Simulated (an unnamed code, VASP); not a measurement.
## One calculation of SrCl2, two programs

File INCAR:

```
ALGO     = Normal         # electronic algorithm
DIPOL    = 0.5 0.5 0.294
EDIFF    = 1E-6           # SCF threshold, eV
ENCUT    = 520            # plane-wave cutoff, eV
GGA      = PE             # functional
IDIPOL   = 3            
ISIF     = 2              # what is computed and relaxed
ISMEAR   = 0              # smearing method
LASPH    = True           # aspherical terms in the spheres
LCHARG   = False          # write CHGCAR
LDIPOL   = True         
LREAL    = False          # projectors in reciprocal space
LWAVE    = False          # write WAVECAR
NBANDS   = 19             # bands
NELM     = 80             # most SCF steps
PREC     = Accurate       # precision mode
SIGMA    = 0.01           # smearing width, eV
```

KPOINTS

```
k-points
0
Gamma
  6 6 1
```

The input POSCAR:

```
SrCl2
1.0
    4.4315527210      0.0000000000      0.0000000000
   -2.2157763605      3.8378372346      0.0000000000
    0.0000000000      0.0000000000     30.6433977160
Sr Cl
1 2
Direct
    0.0000000000      0.0000000000      0.2937011125
    0.3333333333      0.6666666667      0.3391457155
    0.6666666667      0.3333333333      0.2482565095
```

Input for the unnamed code:

```yaml
crystal:
  lattice:
    - [4.431552721, 0.0, 0.0]
    - [-2.2157763605, 3.8378372346, 0.0]
    - [0.0, 0.0, 30.643397716]
  atoms:
    - { symbol: Sr, position: [0.0, 0.0, 0.2937011125] }
    - { symbol: Cl, position: [0.3333333333, 0.6666666667, 0.3391457155] }
    - { symbol: Cl, position: [0.6666666667, 0.3333333333, 0.2482565095] }
  periodic: [true, true, false]
kpoints:
  mp_grid: { grid: [6, 6, 1] }
  band_path:
    path:
      - [0.0, 0.0, 0.0]
      - [0.5, 0.0, 0.0]
      - [0.3333333333, 0.3333333333, 0.0]
      - [-0.135417, 0.270833, 0.0]
    npoints: 1
hamiltonian:
  xc: pbe
scf:
  occupations: { method: fixed }
  n_extra_bands: 4
output:
  forces: true
  stress: true
  eigenvalues: true
```

Alike in both runs: task single point; functional PBE; k mesh 6 × 6 × 1; no spin polarisation.

```csv
,VASP,unnamed code
version,VASP 6.6.1,unnamed code
potentials or method,"VASP PAW PBE potentials, release 64 (Sr_sv, Cl)","plane waves, PAW"
plane-wave cutoff (eV),520,420
occupations,"gaussian, width 0.01 eV",fixed
valence electrons in the cell,24,24
```

```csv
,VASP,unnamed code,unnamed code less VASP
gap on the k mesh at the Fermi level (eV),5.81,5.82,+0.003
rms of the force components (eV/Å),0.035,0.025,-0.0102
```

Atom by atom the forces differ by 0.010 eV/Å (rms over components).

Cost of the runs:

|  | unnamed code | VASP |
| --- | --- | --- |
| wall time | 4.1 s | not given |
| run on | 2 threads | 1 core |
| processor | Arm Neoverse V1 | Intel Xeon 8259CL |
| launch command | `dft run input.yaml --threads 2 --pin off --max-ram 2764MiB --backend cpu --events-out ev --progress --plain --runs-dir out` | `mpirun -np 1 vasp_std > vasp.out` |

Each time is that of a single run on a shared host, so it is rough. A time includes anything else that the run computed. The unnamed code was a development build.
